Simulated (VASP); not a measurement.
Runs of VASP 6.6.1 on Ba. The structure is that of space group Im-3m (No. 229), or close to it. The cells are those of the table. 

```csv
task,spin,cell,k mesh,cutoff (eV),gap on the mesh (eV),pressure (GPa)
single point,"non-collinear, zero start, SOC","a = 4.419 Å, angles 109.5°, 1 atom",9 × 9 × 9,520,-,0.0
single point,off,"a = 4.419 Å, angles 109.5°, 1 atom",14 × 14 × 14,520,none,0.1
single point,off,"a = 4.534 Å, angles 109.5°, 1 atom",14 × 14 × 14,520,none,(a)
single point,off,"a = 4.298 Å, angles 109.5°, 1 atom",14 × 14 × 14,520,none,0.9
single point,off,"a = 4.589 Å, angles 109.5°, 1 atom",14 × 14 × 14,520,none,(b)
single point,off,"a = 4.235 Å, angles 109.5°, 1 atom",14 × 14 × 14,520,none,1.4
relaxation of cell and atoms,off,"relaxed from a = 4.330 Å, angles 109.5°, 1 atom",9 × 9 × 9,600,none,0.0
```

Alike in all rows: level BLYP; potentials or basis VASP PAW PBE potentials, release 64 (Ba_sv); smearing fermi-dirac 0.1 eV.

Task: Estimate the missing entries.

Result: (a) -0.5; (b) -0.7.

Caveats: the PAW data sets were made with another functional, which shifts forces and pressure a little; spin-orbit coupling is left out, which moves the levels of the heavy elements (at least some runs).

A k mesh can miss the band edges, and rows without SOC leave out spin-orbit coupling on Ba.

A gap of «none» marks levels without a gap at the run's occupations.

Wall-clock times: BLYP single point (5 runs), 38 to 87 s each; BLYP single point with spin-orbit coupling, 2.1 min; BLYP cell relaxation, 2.8 min. They ran on one MPI rank of Intel Xeon 8481C or virtual AMD Turin. Launch command of the longest: `mpirun -np 1 vasp_std > vasp.out`. Each time covers all that its run computed. The hosts were shared with other jobs, which can slow a run.
